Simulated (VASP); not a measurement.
The system is La3SnC.

```
CELL_PARAMETERS angstrom
5.22030 0.00000 0.00000
0.00000 5.22030 0.00000
0.00000 0.00000 5.22030
ATOMIC_POSITIONS crystal
La 0.50000 0.00000 0.00000
La 0.00000 0.00000 0.50000
La 0.00000 0.50000 0.00000
Sn 0.50000 0.50000 0.50000
C 0.00000 0.00000 0.00000
```

```yaml
Program: VASP 6.6.1
Task: relaxation of volume and atoms at fixed shape
Functional: LDA
Potentials_or_basis: VASP PAW LDA potentials, release 64 (La, Sn_d, C)
Cutoff: 600 eV
k_mesh: 4 × 4 × 4
Occupations: fermi-dirac, width 0.1 eV
Spin: no spin polarisation
```

At the start: pressure -4.3 GPa; volume 28.45 Å³/atom.

Question: Where does the relaxation end?

Answer: Over 3 steps the energy falls by 27.2 meV/atom and the volume is 26.52 Å³/atom (-6.8 %); space group Pm-3m (No. 221, to 0.1 Å) before and after.

The path:
| step | energy change (eV) | largest force (eV/Å) | pressure (GPa) | volume (Å³) |
| --- | --- | --- | --- | --- |
| 1 | 0.0000 | 0.0000 | -4.27 | 142.26 |
| 2 | -0.0857 | 0.0000 | 3.07 | 127.20 |
| 3 | -0.1359 | 0.0000 | -0.02 | 132.62 |

Final structure:
```cif
data_structure
_symmetry_space_group_name_H-M 'P 1'
_symmetry_Int_Tables_number 1
_cell_length_a 5.0995
_cell_length_b 5.0995
_cell_length_c 5.0995
_cell_angle_alpha 90.000
_cell_angle_beta 90.000
_cell_angle_gamma 90.000
_cell_volume 132.62
loop_
_atom_site_label
_atom_site_type_symbol
_atom_site_fract_x
_atom_site_fract_y
_atom_site_fract_z
_atom_site_occupancy
La1 La 0.50000 0.00000 0.00000 1
La2 La 0.00000 0.00000 0.50000 1
La3 La 0.00000 0.50000 0.00000 1
Sn1 Sn 0.50000 0.50000 0.50000 1
C1 C 0.00000 0.00000 0.00000 1
```

Caveat: the highest band is partly filled, so the run has too few bands.

Time and hardware: the LDA cell relaxation behind this (5 atoms in its input) took 5.5 min of wall time on one MPI rank of Intel Xeon 8481C. Launch command: `mpirun -np 1 vasp_std > vasp.out`. The host was shared with other jobs, which can slow a run.
